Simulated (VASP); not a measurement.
# BeSe2 (Fmmm) in VASP: single point with PBE

Aim: the single point of BeSe2 with PBE.

Everything below comes from runs of VASP 6.6.1. Logs are shortened: lines on timing, memory, paths and dates and some standing lists are left out, and cuts for length are marked.

## (1) The cell of the first run

It takes space group Fmmm (No. 69, orthorhombic). The conventional cell has a = 5.762 Å, b = 6.746 Å, c = 7.807 Å, α = 90.00°, β = 90.00°, γ = 90.00°. Within 2.7 Å of Be (site symmetry mmm) lie 2 Se at 2.04 Å. Within 2.7 Å of Se (site symmetry mm2) lie 1 Be at 2.04 Å.

The cell was generated, and may not be a known phase.

## (2) Single point, PBE

The input, INCAR:

```
ALGO = Normal
EDIFF = 1E-6
ENCUT = 600
GGA = PE
GGA_COMPAT = F
ISIF = 2
ISMEAR = 0
LASPH = T
LCHARG = F
LREAL = F
LWAVE = F
NBANDS = 14
NELM = 120
PREC = Accurate
SIGMA = 0.2
```

The input, KPOINTS:

```
k-points
0
Gamma
  5 5 5
```

The input, POSCAR:

```
BeSe2
1.0
    0.0000000000      3.3729911467      3.9035722846
    2.8810450840      0.0000000000      3.9035722846
    2.8810450840      3.3729911467      0.0000000000
Be Se
1 2
Direct
    0.5000000000      0.5000000000      0.5000000000
    0.7614649810      0.7614649810      0.2385350190
    0.2385350190      0.2385350190      0.7614649810
```

Potentials or basis: VASP PAW PBE potentials, release 64 (Be, Se).

Command:

```sh
> cat potpaw_PBE.64/Be/POTCAR potpaw_PBE.64/Se/POTCAR > POTCAR
> mpirun -np 1 vasp_std > vasp.out
```

OUTCAR:

```text
EDIFF = 1E-6
   ENCUT = 600
   GGA = PE
   ISIF = 2
   ISMEAR = 0
   LASPH = T
   LREAL = F
   NELM = 120
   PREC = Accurate

 ion  position               nearest neighbor table
   1  0.500  0.500  0.500-   2 2.04   3 2.04
   2  0.761  0.761  0.239-   1 2.04
   3  0.239  0.239  0.761-   1 2.04

  LATTYP: Found a face centered orthorhombic cell.
 ALAT       =     5.7620901680
 B/A-ratio  =     1.1707526430
 C/A-ratio  =     1.3549153765

  Lattice vectors:

 A1 = (   0.0000000000,   3.3729911467,   3.9035722846)
 A2 = (   2.8810450840,   0.0000000000,   3.9035722846)
 A3 = (   2.8810450840,   3.3729911467,   0.0000000000)

Analysis of symmetry for initial positions (statically):
=====================================================================
 Subroutine PRICEL returns:
 Original cell was already a primitive cell.

 Routine SETGRP: Setting up the symmetry group for a
 face centered orthorhombic supercell.

 Subroutine GETGRP returns: Found  8 space group operations
 (whereof  8 operations were pure point group operations)
 out of a pool of  8 trial point group operations.

The static configuration has the point symmetry D_2h.

Analysis of symmetry for dynamics (positions and initial velocities):
=====================================================================
 Subroutine PRICEL returns:
 Original cell was already a primitive cell.

 Routine SETGRP: Setting up the symmetry group for a
 face centered orthorhombic supercell.

 Subroutine GETGRP returns: Found  8 space group operations
 (whereof  8 operations were pure point group operations)
 out of a pool of  8 trial point group operations.

The dynamic configuration has the point symmetry D_2h.

 Subroutine INISYM returns: Found  8 space group operations
 (whereof  8 operations are pure point group operations),
 and found     1 'primitive' translations

----------------------------------------------------------------------------------------

                                     Primitive cell

  volume of cell :      75.8678

  direct lattice vectors                    reciprocal lattice vectors
     0.000000000  3.372991147  3.903572285    -0.173548135  0.148236381  0.128087804
     2.881045084  0.000000000  3.903572285     0.173548135 -0.148236381  0.128087804
     2.881045084  3.372991147  0.000000000     0.173548135  0.148236381 -0.128087804

  length of vectors
     5.158967518  4.851628320  4.435931701     0.261724025  0.261724025  0.261724025

  position of ions in fractional coordinates (direct lattice)
     0.500000000  0.500000000  0.500000000
     0.761464981  0.761464981  0.238535019
     0.238535019  0.238535019  0.761464981

  ion indices of the primitive-cell ions
   primitive index   ion index
                 1           1
                 2           2
                 3           3

----------------------------------------------------------------------------------------

 KPOINTS: k-points

Automatic generation of k-mesh.
 Grid dimensions read from file:
 generate k-points for:    5    5    5

 Generating k-lattice:

  Cartesian coordinates                     Fractional coordinates (reciprocal lattice)
    -0.034709627  0.029647276  0.025617561     0.200000000 -0.000000000  0.000000000
     0.034709627 -0.029647276  0.025617561    -0.000000000  0.200000000  0.000000000
     0.034709627  0.029647276 -0.025617561     0.000000000  0.000000000  0.200000000

  Length of vectors
     0.052344805  0.052344805  0.052344805

  Shift w.r.t. Gamma in fractional coordinates (k-lattice)
     0.000000000  0.000000000  0.000000000

 Subroutine IBZKPT returns following result:
 ===========================================

 Found     27 irreducible k-points:

 Following reciprocal coordinates:
            Coordinates               Weight
  0.000000  0.000000  0.000000      1.000000
  0.200000  0.000000 -0.000000      8.000000
  0.400000  0.000000 -0.000000      8.000000
  0.200000  0.200000  0.000000      2.000000
  0.400000  0.200000  0.000000      8.000000
 -0.400000  0.200000  0.000000      8.000000
[... 16 lines left out ...]
 -0.400000  0.000000  0.400000      4.000000
 -0.400000  0.200000  0.400000      4.000000
 [... further k-points ...]
   k-points           NKPTS =     27   k-points in BZ     NKDIM =     27   number of bands    NBANDS=     14
   number of dos      NEDOS =    301   number of ions     NIONS =      3
   total plane-waves  NPLWV =  60480
   dimension x,y,z NGX =    42 NGY =   40 NGZ =   36
   dimension x,y,z NGXF=    84 NGYF=   80 NGZF=   72
   ions per type =               1   2
   NGX,Y,Z   is equivalent  to a cutoff of  13.53, 13.71, 13.49 a.u.
   NGXF,Y,Z  is equivalent  to a cutoff of  27.07, 27.41, 26.98 a.u.
 SYSTEM =  unknown system
   PREC   = accura    normal or accurate (medium, high low for compatibility)
   ISTART =      0    job   : 0-new  1-cont  2-samecut
   ICHARG =      2    charge: 1-file 2-atom 10-const
   ISPIN  =      1    spin polarized calculation?
   LNONCOLLINEAR =      F non collinear calculations
   LSORBIT =      F    spin-orbit coupling
   LASPH  =      T    aspherical Exc in radial PAW
   ENCUT  =  600.0 eV  44.10 Ry    6.64 a.u.  10.30  9.69  8.86*2*pi/ulx,y,z
   NELM   =    120;   NELMIN=  2; NELMDL= -5     # of ELM steps
   EDIFF  = 0.1E-05   stopping-criterion for ELM
   LREAL  =      F    real-space projection
   EDIFFG = 0.1E-04   stopping-criterion for IOM
   NSW    =      0    number of steps for IOM
   IBRION =     -1    ionic relax: 0-MD 1-quasi-New 2-CG
   NFREE  =      0    steps in history (QN), initial steepest desc. (CG)
   ISIF   =      2    stress and relaxation
   ISYM   =      2    0-nonsym 1-usesym 2-fastsym
   POTIM  = 0.5000    time-step for ionic-motion
   TEBEG  =    0.0;   TEEND  =   0.0 temperature during run
   PSTRESS=    0.0 pullay stress
   NELECT =      14.0000    total number of electrons
   NUPDOWN=      -1.0000    fix difference up-down
   EMIN   =  10.00;   EMAX   =-10.00  energy-range for DOS
   EFERMI =   0.00;   METHOD = LEGACY
   ISMEAR =     0;   SIGMA  =   0.20  broadening in eV -4-tet -1-fermi 0-gaus
   EFERMI_NEDOS =   21; number of points for ismear=-14 and -15
   IALGO  =     38    algorithm
   IMIX   =      4    mixing-type and parameters
     AMIX     =   0.40;   BMIX     =  1.00
     AMIX_MAG =   1.60;   BMIX_MAG =  1.00
  volume/ion in A,a.u.               =      25.29       170.66
  Fermi-wavevector in a.u.,A,eV,Ry     =   0.932034  1.761289 11.819205  0.868687
  Thomas-Fermi vector in A             =   2.058589
   LORBIT       =      0    0 simple, 1 ext, 2 COOP (PROOUT), +10 PAW based schemes
   GGA     = PE    functional components
   LHFCALC =     F    Hartree Fock is set to
   AEXX    =    0.0000 exact exchange contribution
   IVDW    =     0    specifies the selected vdW correction
   LEPSILON=     F    determine dielectric tensor
   LRPA    =     F    only Hartree local field effects (RPA)
 non-spin polarized calculation
 Gauss-broadening in eV      SIGMA  =   0.20
  energy-cutoff  :      600.00
  volume of cell :       75.87
 maximum number of plane-waves:      2546
 NGX is ok and might be reduce to    42

 number of electron      14.0000001 magnetization

 Free energy of the ion-electron system (eV)
  ---------------------------------------------------
  ext. energy  EPLUGINS =         0.00000000
  ---------------------------------------------------
  free energy    TOTEN  =       -10.54857443 eV

  energy without entropy =      -10.52319440  energy(sigma->0) =      -10.53588441

 E-fermi :   1.8745     XC(G=0):  -8.2977

 val. band max:        1.8423802368   @ k =   0.0000   0.2000   0.2000
 cond. band min:       1.9068570447   @ k =  -0.2000   0.2000   0.2000
 fundamental gap:      0.0644768079
 Fermi energy:         1.8744514021

 k-point     1 :       0.0000    0.0000    0.0000
  band No.  band energies     occupation
      1     -12.0134      2.00000
      2      -9.3284      2.00000
      3      -2.0281      2.00000
      4      -1.4937      2.00000
      5      -0.6462      2.00000
      6       0.0118      2.00000
      7       1.4544      1.99702
      8       3.6596      0.00000
      9       3.7995      0.00000
     10       4.9236      0.00000
     11       5.5856      0.00000
     12       7.5357      0.00000
     13       8.4281      0.00000
     14      10.2062      0.00000

 k-point     2 :       0.2000    0.0000   -0.0000
  band No.  band energies     occupation
      1     -11.8017      2.00000
      2      -9.6496      2.00000
      3      -1.7202      2.00000
      4      -1.5205      2.00000
      5      -0.9343      2.00000
      6      -0.0592      2.00000
      7       1.0074      2.00000
      8       3.0020      0.00000
      9       4.4989      0.00000
     10       5.1423      0.00000
     11       5.6447      0.00000
     12       8.2347      0.00000
     13       9.3711      0.00000
     14      11.3671      0.00000

 k-point     3 :       0.4000    0.0000   -0.0000
  band No.  band energies     occupation
      1     -11.2151      2.00000
      2     -10.4014      2.00000
      3      -1.7805      2.00000
      4      -1.4714      2.00000
      5      -0.4071      2.00000
      6      -0.0679      2.00000
      7       0.3715      2.00000
      8       1.2499      1.99999
      9       5.2965      0.00000
     10       6.2851      0.00000
     11       6.6702      0.00000
     12       9.9694      0.00000
     13      10.4804      0.00000
     14      10.8111      0.00000
[... 324 lines left out ...]
 k-point    23 :      -0.4000    0.0000    0.4000
  band No.  band energies     occupation
      1     -11.1657      2.00000
      2     -10.1976      2.00000
      3      -2.4428      2.00000
      4      -2.2388      2.00000
      5      -1.6621      2.00000
      6      -1.0412      2.00000
      7       3.1916      0.00000
      8       3.3458      0.00000
      9       4.3006      0.00000
     10       6.2255      0.00000
     11       6.2911      0.00000
     12      10.5076      0.00000
     13      11.3320      0.00000
     14      11.3976      0.00000

 k-point    24 :      -0.4000    0.2000    0.4000
  band No.  band energies     occupation
      1     -11.3273      2.00000
      2      -9.9297      2.00000
      3      -2.9156      2.00000
      4      -2.1514      2.00000
      5      -1.6961      2.00000
      6      -0.9917      2.00000
      7       2.7593      0.00000
      8       4.0020      0.00000
      9       5.0167      0.00000
     10       5.2271      0.00000
     11       7.1635      0.00000
     12       9.9757      0.00000
     13      11.4538      0.00000
     14      11.4819      0.00000

 [... further k-points ...]

------------------------ aborting loop because EDIFF is reached ----------------------------------------

  FORCE on cell =-STRESS in cart. coord.  units (eV):
  Direction    XX          YY          ZZ          XY          YZ          ZX
  --------------------------------------------------------------------------------------
  -------------------------------------------------------------------------------------
  Total        0.0178063     -0.1358129     -0.0089096     -0.0000000      0.0000000      0.0000000
  in kB        0.3760338     -2.8680997     -0.1881541     -0.0000000      0.0000000      0.0000000
  external PRESSURE =      -0.8934067 kB  Pullay stress =       0.0000000 kB

 VOLUME and BASIS-vectors are now :
 -----------------------------------------------------------------------------
  energy-cutoff  :      600.00
  volume of cell :       75.87
      direct lattice vectors                 reciprocal lattice vectors
     0.000000000  3.372991147  3.903572285    -0.173548135  0.148236381  0.128087804
     2.881045084  0.000000000  3.903572285     0.173548135 -0.148236381  0.128087804
     2.881045084  3.372991147  0.000000000     0.173548135  0.148236381 -0.128087804

 POSITION                                       TOTAL-FORCE (eV/Angst)
 -----------------------------------------------------------------------------------
      2.88105      3.37299      3.90357         0.000000      0.000000      0.000000
      2.88105      3.37299      5.94487        -0.000000      0.000000      0.009421
      2.88105      3.37299      1.86228        -0.000000      0.000000     -0.009421
 -----------------------------------------------------------------------------------
    total drift:                                0.000000      0.000000      0.000000

  FREE ENERGIE OF THE ION-ELECTRON SYSTEM (eV)
  ---------------------------------------------------
  free  energy   TOTEN  =       -10.5485744338 eV

  energy  without entropy=      -10.5231943958  energy(sigma->0) =      -10.53588441
```

It took 27 s on 1 thread of Intel Xeon 8481C, shared host; peak memory 0.24 GiB.

What came out:

```
Free energy            : -10.5486 eV
Pressure               : -0.1 GPa
Largest force          : 0.009 eV/Å
Band gap on the k mesh : zero (bands 7 and 8 overlap by 2.16 eV)
```

Forces in eV/Å, atoms in the order of the input:
```
Be   0.000  0.000  0.000
Se   0.000  0.000  0.009
Se   0.000  0.000 -0.009
```

Levels at points of the mesh, in eV from the Fermi level:
| k point | band 4 | band 5 | band 6 | band 7 | band 8 | band 9 | band 10 | band 11 |
| --- | --- | --- | --- | --- | --- | --- | --- | --- |
| (0.00, 0.00, 0.00) | -3.37 | -2.52 | -1.86 | -0.42 | 1.79 | 1.93 | 3.05 | 3.71 |

The gap in the log of VASP goes by the Fermi energy; the results here count the filled bands.